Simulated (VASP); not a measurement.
Here is a VASP 6.6.1 calculation.

POSCAR

```
Bi2Sb2Se3
1.0
    4.1005346957      0.0000000000      0.0000000000
   -2.0502673478      3.5511672155      0.0000000000
    0.0000000000      0.0000000000     26.8700000000
Sb Se Bi
2 3 2
Direct
    0.3333333333      0.6666666667      0.2846780274
    0.6666666667      0.3333333333      0.3447273447
    0.3333333333      0.6666666667      0.4568413058
    0.6666666667      0.3333333333      0.5882889140
    0.0000000000      0.0000000000      0.7194883484
    0.0000000000      0.0000000000      0.5157849121
    0.3333333333      0.6666666667      0.6610880585
```

The input INCAR.step1:

```
SYSTEM = Bi2Sb2Se3
PREC = Accurate
ENCUT = 440
ISMEAR = 0
SIGMA = 0.04
LREAL = .FALSE.
LASPH = .TRUE.
NELM = 120
LDIPOL = .TRUE.
IDIPOL = 3
DIPOL = 0.5 0.5 0.510
NBANDS = 38
GGA = PE
ALGO = Normal
EDIFF = 1E-5
LWAVE = .TRUE.
LCHARG = .FALSE.
GGA_COMPAT = .FALSE.
NELMDL = -8
```

INCAR.step2

```
SYSTEM = Bi2Sb2Se3
PREC = Accurate
ENCUT = 440
EDIFF = 1E-6
ISMEAR = 0
SIGMA = 0.04
LREAL = .FALSE.
LASPH = .TRUE.
NELM = 120
ALGO = Normal
ISIF = 2
LWAVE = .FALSE.
LCHARG = .TRUE.
LDIPOL = .TRUE.
IDIPOL = 3
DIPOL = 0.5 0.5 0.510
METAGGA = R2SCAN
LMIXTAU = .TRUE.
LUSE_VDW = .TRUE.
IVDW_NL = 2
BPARAM = 11.95
CPARAM = 0.0093
LELF = .TRUE.
LVHAR = .TRUE.
LVACPOTAV = .TRUE.
NBANDS = 38
ISTART = 1
GGA_COMPAT = .FALSE.
```

KPOINTS

```
Automatic mesh
0
G
  12 12 1
  0 0 0
```

Potentials or basis: VASP PAW PBE potentials, release 64 (Sb, Se, Bi_d).

Launch:

```console
$ cat potpaw_PBE.64/Sb/POTCAR potpaw_PBE.64/Se/POTCAR potpaw_PBE.64/Bi_d/POTCAR > POTCAR
$ cp INCAR.step1 INCAR
$ mpirun -np 1 vasp_std > vasp.out
$ cp INCAR.step2 INCAR
$ mpirun -np 1 vasp_std > vasp.out
```

Question: Estimate the band gap on the k mesh.

Answer: 0.46 eV (least direct gap 0.49 eV).

Question: Predict the largest force.

Answer: 0.125 eV/Å.

Forces in eV/Å, atoms in the order of the input:
```
Sb   0.000  0.000 -0.125
Sb   0.000  0.000  0.123
Se   0.000  0.000 -0.034
Se   0.000  0.000 -0.005
Se   0.000  0.000  0.036
Bi   0.000  0.000  0.020
Bi   0.000  0.000 -0.015
```

Caveat: the PAW data sets were made with another functional, which shifts forces and pressure a little; spin-orbit coupling is left out, which moves the levels of the heavy elements.

Time and hardware: the VASP run behind this (7 atoms in its input) took 59 min (wall time) on one MPI rank of Intel Xeon 8259CL. The host was shared, so the time is rough.
